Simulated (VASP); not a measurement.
AlRuN:

```
Al Ru N
1.0
     1.92010   -2.14125    0.00000
     1.92010    2.14125    0.00000
    -1.88964    0.00000    5.44345
Al Ru N
1 1 1
Cartesian
  0.0000 0.0000 0.0000
  0.9753 0.0000 2.7217
  1.9201 0.0000 0.0000
```

The cell was generated, and may not be a known phase.

```yaml
Program: VASP 6.6.1
Task: relaxation of cell and atoms
Functional: PBE
Potentials_or_basis: VASP PAW PBE potentials, release 64 (Al, Ru_pv, N)
Cutoff: 600 eV
k_mesh: 7 × 7 × 4
Occupations: gaussian, width 0.2 eV
Spin: collinear spin, ferromagnetic start
Starting_moments: "[0.0, 1.0, 0.0] μB"
```

At the start: pressure -21.1 GPa; volume 14.92 Å³/atom.

Problem. Where does the relaxation end?

Solution. Over 15 steps the energy falls by 651.8 meV/atom and the volume is 10.87 Å³/atom (-27.2 %); space group C2/m (No. 12, to 0.1 Å) before, P4/mmm (No. 123, to 0.1 Å); moment 0.00 μB per cell.

Step by step:
```
step  energy change (eV)  largest force (eV/Å)  pressure (GPa)  volume (Å³)
   1              0.0000                0.0000          -21.06        44.76
   2             -0.4338                0.0000           27.71        33.15
   3             -0.7248                0.0000            0.59        36.92
   4             -1.1281                0.0000            3.87        34.78
   5             -1.3298                0.0000           13.92        32.37
   6             -1.5904                0.0000            5.81        32.74
   7             -1.7021                0.0000            0.72        33.25
   8             -1.8200                0.0000           -1.12        33.12
   9             -1.8224                0.0000           -1.31        33.15
  10             -1.8678                0.0000           -1.11        32.99
  11             -1.9422                0.0000            0.85        32.52
  12             -1.9491                0.0000            2.34        32.30
  13             -1.9547                0.0000           -0.90        32.74
  14             -1.9547                0.0000           -0.65        32.69
  15             -1.9555                0.0000            0.01        32.61
```

Final structure:
```xyz
3
Lattice="1.9170 -1.9619 0.3855 1.9170 1.9619 0.3855 -0.8575 0.0000 4.1625" Properties=species:S:1:pos:R:3 pbc="T T T"
Al    0.0000    0.0000    0.0000
Ru    1.4882    0.0000    2.4668
N     1.0595    0.0000    4.5480
```

Caveat: the volume moved by over 15 % at a fixed basis, so the end points are rough.

The PBE cell relaxation behind this (3 atoms in its input) took 22 min of wall time on one MPI rank of Intel Xeon 8259CL. The command was `mpirun -np 1 vasp_std > vasp.out`. The host was shared with other jobs.
